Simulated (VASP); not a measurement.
# SnO (P1) in VASP: a series of runs

SnO is run at these levels: PBEsol; tasks: single point.

Program: VASP 6.6.1. These are calculated values, not measurements. Logs are shortened: lines on timing, memory, paths and dates and some standing lists are left out, and cuts for length are marked.

## 1. The cell of the first run

The typed cell holds 4 atoms: a = 3.355 Å, b = 5.674 Å, c = 4.222 Å, α = 90.00°, β = 90.00°, γ = 90.00°.

## 2. Single point, PBEsol

Contents of INCAR:

```
PREC = Accurate
ENCUT = 600
EDIFF = 1E-6
ISMEAR = 0
SIGMA = 0.01
LREAL = F
LASPH = T
NELM = 120
ALGO = Normal
ISIF = 2
LWAVE = F
LCHARG = F
GGA = PS
NBANDS = 28
GGA_COMPAT = F
```

Contents of KPOINTS:

```
Automatic mesh
0
Gamma
  4 2 3
```

Contents of POSCAR:

```
SnO
1.0
    3.3550050000      0.0000000000      0.0000000000
    0.0000000000      5.6741040000      0.0000000000
    0.0000000000      0.0000000000      4.2219700000
Sn O
2 2
Direct
    0.0030302442      0.2348156759      0.5145189197
    0.4973812123      0.7658051506      0.0112673901
    0.0001958919      0.8856507945      0.7296463072
    0.4967511997      0.1097427782      0.2477899983
```

Potentials or basis: VASP PAW PBE potentials, release 64 (Sn_d, O).

Command:

```
$ cat potpaw_PBE.64/Sn_d/POTCAR potpaw_PBE.64/O/POTCAR > POTCAR
$ mpirun -np 1 vasp_std > vasp.out
```

OUTCAR:

```text
PREC = Accurate
   ENCUT = 600
   EDIFF = 1E-6
   ISMEAR = 0
   LREAL = F
   LASPH = T
   NELM = 120
   ISIF = 2
   GGA = PS

 ion  position               nearest neighbor table
   1  0.003  0.235  0.515-   4 2.12   4 2.16   3 2.18
   2  0.497  0.766  0.011-   3 2.16   3 2.17   4 2.19
   3  0.000  0.886  0.730-   2 2.16   2 2.17   1 2.18
   4  0.497  0.110  0.248-   1 2.12   1 2.16   2 2.19

  LATTYP: Found a simple orthorhombic cell.
 ALAT       =     3.3550050000
 B/A-ratio  =     1.2584094510
 C/A-ratio  =     1.6912356315

  Lattice vectors:

 A1 = (  -3.3550050000,   0.0000000000,   0.0000000000)
 A2 = (   0.0000000000,   0.0000000000,   4.2219700000)
 A3 = (   0.0000000000,   5.6741040000,   0.0000000000)

Analysis of symmetry for initial positions (statically):
=====================================================================
 Subroutine PRICEL returns:
 Original cell was already a primitive cell.

 Routine SETGRP: Setting up the symmetry group for a
 simple orthorhombic supercell.

 Subroutine GETGRP returns: Found  1 space group operations
 (whereof  1 operations were pure point group operations)
 out of a pool of  8 trial point group operations.

The static configuration has the point symmetry C_1 .

Analysis of symmetry for dynamics (positions and initial velocities):
=====================================================================
 Subroutine PRICEL returns:
 Original cell was already a primitive cell.

 Routine SETGRP: Setting up the symmetry group for a
 simple orthorhombic supercell.

 Subroutine GETGRP returns: Found  1 space group operations
 (whereof  1 operations were pure point group operations)
 out of a pool of  8 trial point group operations.

The dynamic configuration has the point symmetry C_1 .

 Subroutine INISYM returns: Found  1 space group operations
 (whereof  1 operations are pure point group operations),
 and found     1 'primitive' translations

----------------------------------------------------------------------------------------

                                     Primitive cell

  volume of cell :      80.3722

[... 74 lines left out ...]
   ICHARG =      2    charge: 1-file 2-atom 10-const
   ISPIN  =      1    spin polarized calculation?
   LNONCOLLINEAR =      F non collinear calculations
   LSORBIT =      F    spin-orbit coupling
   LASPH  =      T    aspherical Exc in radial PAW
   ENCUT  =  600.0 eV  44.10 Ry    6.64 a.u.   6.70 11.33  8.43*2*pi/ulx,y,z
   NELM   =    120;   NELMIN=  2; NELMDL= -5     # of ELM steps
   EDIFF  = 0.1E-05   stopping-criterion for ELM
   LREAL  =      F    real-space projection
   EDIFFG = 0.1E-04   stopping-criterion for IOM
   NSW    =      0    number of steps for IOM
   IBRION =     -1    ionic relax: 0-MD 1-quasi-New 2-CG
   NFREE  =      0    steps in history (QN), initial steepest desc. (CG)
   ISIF   =      2    stress and relaxation
   ISYM   =      2    0-nonsym 1-usesym 2-fastsym
   POTIM  = 0.5000    time-step for ionic-motion
   TEBEG  =    0.0;   TEEND  =   0.0 temperature during run
   PSTRESS=    0.0 pullay stress
   NELECT =      40.0000    total number of electrons
   NUPDOWN=      -1.0000    fix difference up-down
   EMIN   =  10.00;   EMAX   =-10.00  energy-range for DOS
   EFERMI =   0.00;   METHOD = LEGACY
   ISMEAR =     0;   SIGMA  =   0.01  broadening in eV -4-tet -1-fermi 0-gaus
   EFERMI_NEDOS =   21; number of points for ismear=-14 and -15
   IALGO  =     38    algorithm
   IMIX   =      4    mixing-type and parameters
     AMIX     =   0.40;   BMIX     =  1.00
     AMIX_MAG =   1.60;   BMIX_MAG =  1.00
  volume/ion in A,a.u.               =      20.09       135.59
  Fermi-wavevector in a.u.,A,eV,Ry     =   1.297357  2.451650 22.900458  1.683136
  Thomas-Fermi vector in A             =   2.428755
   LORBIT       =      0    0 simple, 1 ext, 2 COOP (PROOUT), +10 PAW based schemes
   GGA     = PS    functional components
   LHFCALC =     F    Hartree Fock is set to
   AEXX    =    0.0000 exact exchange contribution
   IVDW    =     0    specifies the selected vdW correction
   LEPSILON=     F    determine dielectric tensor
   LRPA    =     F    only Hartree local field effects (RPA)
 non-spin polarized calculation
 Gauss-broadening in eV      SIGMA  =   0.01
  energy-cutoff  :      600.00
  volume of cell :       80.37
 maximum number of plane-waves:      2719
 NGX is ok and might be reduce to    28

 number of electron      39.9999998 magnetization

 Free energy of the ion-electron system (eV)
  ---------------------------------------------------
  ext. energy  EPLUGINS =         0.00000000
  ---------------------------------------------------
  free energy    TOTEN  =       -23.78151133 eV

  energy without entropy =      -23.78151133  energy(sigma->0) =      -23.78151133

 E-fermi :   4.7677     XC(G=0):  -9.7758

 val. band max:        4.6820939163   @ k =   0.0000   0.0000   0.0000
 cond. band min:       6.2660729513   @ k =   0.0000   0.5000   0.3333
 fundamental gap:      1.5839790350
 Fermi energy:         4.7677184166

 k-point     1 :       0.0000    0.0000    0.0000
  band No.  band energies     occupation
      1     -16.4088      2.00000
      2     -16.1117      2.00000
      3     -16.0172      2.00000
      4     -15.9953      2.00000
      5     -15.9646      2.00000
      6     -15.9346      2.00000
[... 423 lines left out ...]
     27      14.5943      0.00000
     28      14.7043      0.00000

------------------------ aborting loop because EDIFF is reached ----------------------------------------

  FORCE on cell =-STRESS in cart. coord.  units (eV):
  Direction    XX          YY          ZZ          XY          YZ          ZX
  --------------------------------------------------------------------------------------
  -------------------------------------------------------------------------------------
  Total       -1.8620087     -2.1152389     -1.5299312     -0.1034892     -0.1279779     -0.0758155
  in kB      -37.1181813    -42.1661933    -30.4983872     -2.0630034     -2.5511726     -1.5113418
  external PRESSURE =     -36.5942539 kB  Pullay stress =       0.0000000 kB

 VOLUME and BASIS-vectors are now :
 -----------------------------------------------------------------------------
  energy-cutoff  :      600.00
  volume of cell :       80.37
      direct lattice vectors                 reciprocal lattice vectors
     3.355005000  0.000000000  0.000000000     0.298062149  0.000000000  0.000000000
     0.000000000  5.674104000  0.000000000     0.000000000  0.176239279  0.000000000
     0.000000000  0.000000000  4.221970000     0.000000000  0.000000000  0.236856254

 POSITION                                       TOTAL-FORCE (eV/Angst)
 -----------------------------------------------------------------------------------
      0.01017      1.33237      2.17228        -0.124046     -0.502216      0.042709
      1.66872      4.34526      0.04757         0.043219      0.506635     -0.075137
      0.00066      5.02527      3.08054        -0.050169      0.296378      0.275799
      1.66660      0.62269      1.04616         0.130996     -0.300796     -0.243371
 -----------------------------------------------------------------------------------
    total drift:                               -0.000063      0.000077      0.000304

  FREE ENERGIE OF THE ION-ELECTRON SYSTEM (eV)
  ---------------------------------------------------
  free  energy   TOTEN  =       -23.7815113321 eV

  energy  without entropy=      -23.7815113321  energy(sigma->0) =      -23.78151133
```

OSZICAR:

```text
N       E                     dE             d eps       ncg     rms          rms(c)
DAV:   1     0.456069606476E+03    0.45607E+03   -0.21786E+04   796   0.228E+03
DAV:   2     0.458655099312E+02   -0.41020E+03   -0.39313E+03   824   0.565E+02
DAV:   3    -0.236323158792E+02   -0.69498E+02   -0.68318E+02   888   0.194E+02
DAV:   4    -0.272165761727E+02   -0.35843E+01   -0.35624E+01   920   0.472E+01
DAV:   5    -0.273077557116E+02   -0.91180E-01   -0.91167E-01   852   0.811E+00    0.110E+01
DAV:   6    -0.239181160784E+02    0.33896E+01   -0.15517E+01  1276   0.465E+01    0.527E+00
DAV:   7    -0.238292466514E+02    0.88869E-01   -0.20578E+00   928   0.880E+00    0.254E+00
DAV:   8    -0.237928968042E+02    0.36350E-01   -0.35139E-01   888   0.388E+00    0.769E-01
DAV:   9    -0.237806363093E+02    0.12260E-01   -0.45129E-02  1276   0.219E+00    0.230E-01
DAV:  10    -0.237814069898E+02   -0.77068E-03   -0.62618E-03   940   0.617E-01    0.107E-01
DAV:  11    -0.237815447303E+02   -0.13774E-03   -0.36117E-04   884   0.135E-01    0.470E-02
DAV:  12    -0.237815135417E+02    0.31189E-04   -0.27328E-04  1164   0.145E-01    0.201E-02
DAV:  13    -0.237815137118E+02   -0.17011E-06   -0.26945E-05   860   0.357E-02    0.165E-02
DAV:  14    -0.237815115703E+02    0.21415E-05   -0.11323E-05   956   0.298E-02    0.500E-03
DAV:  15    -0.237815113321E+02    0.23818E-06   -0.14229E-06   620   0.859E-03
   1 F= -.23781511E+02 E0= -.23781511E+02  d E =-.339371E-35
```

Wall time 48 s (1 thread of Intel Xeon 8481C, shared host); peak memory 0.22 GiB.

Results:

```yaml
Free_energy: -23.7815 eV
Pressure: -3.7 GPa
Largest_force: 0.519 eV/Å
Band_gap_on_the_k_mesh: 1.58 eV (least direct gap 2.55 eV)
```

Forces on the atoms (eV/Å):
```
Sn  -0.124 -0.502  0.043
Sn   0.043  0.507 -0.075
O   -0.050  0.296  0.276
O    0.131 -0.301 -0.243
```

Stress tensor (GPa, compression positive):
```
-3.71 -0.21 -0.15
-0.21 -4.22 -0.26
-0.15 -0.26 -3.05
```

Caveat: the k points lie up to 0.55 Å⁻¹ apart; the PAW data sets were made with another functional, which shifts forces and pressure a little; spin-orbit coupling is left out, which moves the levels of the heavy elements. A k mesh can miss the band edges.

## 3. Single point, PBEsol

Contents of INCAR:

```
  PREC = Accurate
  ENCUT = 600
  EDIFF = 1E-6
  ISMEAR = 0
  SIGMA = 0.01
  LREAL = False
  LASPH = True
  NELM = 120
  ALGO = Normal
  ISIF = 2
  LWAVE = False
  LCHARG = True
  GGA = PS
  LELF = True
  LVHAR = True
  NBANDS = 28
  GGA_COMPAT = False
```

Contents of KPOINTS:

```
regular mesh
0
Gamma
  4 2 3
```

Contents of POSCAR:

```
SnO
1.0
    3.3550050000      0.0000000000      0.0000000000
    0.0000000000      5.6741040000      0.0000000000
    0.0000000000      0.0000000000      4.2219700000
Sn O
2 2
Direct
    0.0035361804      0.2351434653      0.5147677295
    0.4969116529      0.7655990776      0.0108534134
    0.0000339907      0.8853701755      0.7293839468
    0.4966431999      0.1091202803      0.2492778305
```

Potentials or basis: VASP PAW PBE potentials, release 64 (Sn_d, O).

Command:

```
$ cat potpaw_PBE.64/Sn_d/POTCAR potpaw_PBE.64/O/POTCAR > POTCAR
$ mpirun -np 1 vasp_std > vasp.out
```

Run time: 43 s. Hardware: 1 thread of Intel Xeon 8481C, shared host; peak memory 0.22 GiB.

Results (log left out):

| Quantity | Value |
| --- | --- |
| Free energy | -23.7785 eV |
| Pressure | -3.7 GPa |
| Largest force | 0.546 eV/Å |
| Band gap on the k mesh | 1.58 eV (least direct gap 2.55 eV) |

Forces on the atoms (eV/Å):
```
Sn  -0.138 -0.526  0.047
Sn   0.049  0.508 -0.065
O   -0.053  0.311  0.287
O    0.142 -0.293 -0.268
```

Stress tensor (GPa, compression positive):
```
-3.70 -0.24 -0.17
-0.24 -4.29 -0.30
-0.17 -0.30 -3.05
```

Levels at points of the mesh, in eV from the valence-band top:
```tsv
k point	band 18	band 19	band 20	band 21	band 22	band 23
(0.00, 0.00, 0.00)	-2.62	-2.03	0.00	2.60	3.10	5.72
(0.50, 0.00, 0.00)	-2.50	-1.27	-1.22	2.51	2.67	5.32
(0.00, 0.50, 0.00)	-2.65	-1.56	-1.31	3.25	3.83	4.73
(0.50, 0.50, 0.00)	-2.54	-0.91	-0.89	1.80	1.88	6.13
```

Caveat: the k points lie up to 0.55 Å⁻¹ apart; the PAW data sets were made with another functional, which shifts forces and pressure a little; spin-orbit coupling is left out, which moves the levels of the heavy elements. A k mesh can miss the band edges.

## 4. Single point, PBEsol

Contents of INCAR:

```
  PREC = Accurate
  ENCUT = 600
  EDIFF = 1E-6
  ISMEAR = 0
  SIGMA = 0.01
  LREAL = F
  LASPH = T
  NELM = 120
  ALGO = Normal
  ISIF = 2
  LWAVE = F
  LCHARG = T
  GGA = PS
  LELF = T
  LVHAR = T
  NBANDS = 28
  GGA_COMPAT = F
```

KPOINTS is that of step 3.

Contents of POSCAR:

```
SnO
1.0
    3.3550050000      0.0000000000      0.0000000000
    0.0000000000      5.6741040000      0.0000000000
    0.0000000000      0.0000000000      4.2219700000
Sn O
2 2
Direct
    0.0015643595      0.2335906129      0.5138586688
    0.4986733299      0.7667107006      0.0122795225
    0.0002671745      0.8876962525      0.7321841782
    0.4979692195      0.1100680495      0.2426413225
```

Command:

```
$ cat potpaw_PBE.64/Sn_d/POTCAR potpaw_PBE.64/O/POTCAR > POTCAR
$ mpirun -np 1 vasp_std > vasp.out
```

Run time: 51 s. Hardware: 1 thread of Intel Xeon 8481C, shared host; peak memory 0.22 GiB.

The run converged. Its results:

```yaml
Free_energy: -23.7968 eV
Pressure: -3.5 GPa
Largest_force: 0.467 eV/Å
Band_gap_on_the_k_mesh: 1.60 eV (least direct gap 2.55 eV)
```

Forces on the atoms (eV/Å):
```
Sn  -0.066 -0.431 -0.013
Sn   0.024  0.457 -0.092
O   -0.031  0.230  0.209
O    0.074 -0.256 -0.104
```

Stress tensor (GPa, compression positive):
```
-3.72 -0.10 -0.08
-0.10 -3.78 -0.14
-0.08 -0.14 -2.95
```

Levels at points of the mesh, in eV from the valence-band top:
| k point | band 16 | band 17 | band 18 | band 19 | band 20 | band 21 | band 22 | band 23 | band 24 | band 25 |
| --- | --- | --- | --- | --- | --- | --- | --- | --- | --- | --- |
| (0.00, 0.00, 0.00) | -3.78 | -3.42 | -2.62 | -2.03 | 0.00 | 2.62 | 3.11 | 5.77 | 5.86 | 7.99 |
| (0.50, 0.00, 0.00) | -4.38 | -2.54 | -2.52 | -1.24 | -1.22 | 2.52 | 2.62 | 5.39 | 5.42 | 6.42 |
| (0.00, 0.50, 0.00) | -3.99 | -3.74 | -2.64 | -1.56 | -1.33 | 3.26 | 3.86 | 4.77 | 4.94 | 6.90 |
| (0.50, 0.50, 0.00) | -4.23 | -2.62 | -2.58 | -0.89 | -0.89 | 1.83 | 1.85 | 6.19 | 6.24 | 7.04 |

Caveat: the k points lie up to 0.55 Å⁻¹ apart; the PAW data sets were made with another functional, which shifts forces and pressure a little; spin-orbit coupling is left out, which moves the levels of the heavy elements.

## 5. The runs side by side

| cell | gap on the mesh (eV) | pressure (GPa) | largest force (eV/Å) |
| --- | --- | --- | --- |
| as given, atomic positions A | 1.58 | -3.7 | 0.52 |
| as given, atomic positions B | 1.58 | -3.7 | 0.55 |
| as given, atomic positions C | 1.60 | -3.5 | 0.47 |

Alike in all rows: task single point; level PBEsol; potentials or basis VASP PAW PBE potentials, release 64 (Sn_d, O); no spin polarisation; k mesh 4 × 2 × 3; cutoff (eV) 600; smearing gaussian 0.01 eV.

Caveats: all runs use coarse meshes; the PAW data sets were made with another functional, which shifts forces and pressure a little; spin-orbit coupling is left out, which moves the levels of the heavy elements.

Absolute energies hang on the potentials; compare differences alone.
